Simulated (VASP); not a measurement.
A run of VASP 6.6.1 is set up as follows.

INCAR

```
  PREC = Accurate
  ENCUT = 600
  EDIFF = 1E-6
  ISMEAR = 0
  SIGMA = 0.01
  LREAL = F
  LASPH = T
  NELM = 120
  ALGO = Normal
  ISIF = 2
  LWAVE = F
  LCHARG = F
  GGA = PE
  NBANDS = 11
  GGA_COMPAT = F
```

Contents of KPOINTS:

```
Automatic mesh
0
Gamma
  10 10 10
```

Contents of POSCAR:

```
BN
1.0
    0.0000000000      1.8075000000      1.8075000000
    1.8075000000      0.0000000000      1.8075000000
    1.8075000000      1.8075000000      0.0000000000
B N
1 1
Direct
    0.0000000000      0.0000000000      0.0000000000
    0.7500000000      0.7500000000      0.7500000000
```

Potentials or basis: VASP PAW PBE potentials, release 64 (B, N).

Command:

```console
$ cat potpaw_PBE.64/B/POTCAR potpaw_PBE.64/N/POTCAR > POTCAR
$ mpirun -np 1 vasp_std > vasp.out
```

(1) What does it give for the band gap on the k mesh?

(2) Predict the pressure.

## Answers

(1) 4.46 eV (least direct gap 8.82 eV).

(2) 3.0 GPa.

Caveat: the cell stands under pressure.

The PBE single point behind this (2 atoms in its input) took 5.3 s on one MPI rank of Intel Xeon (Emerald Rapids). The host was shared with other jobs.
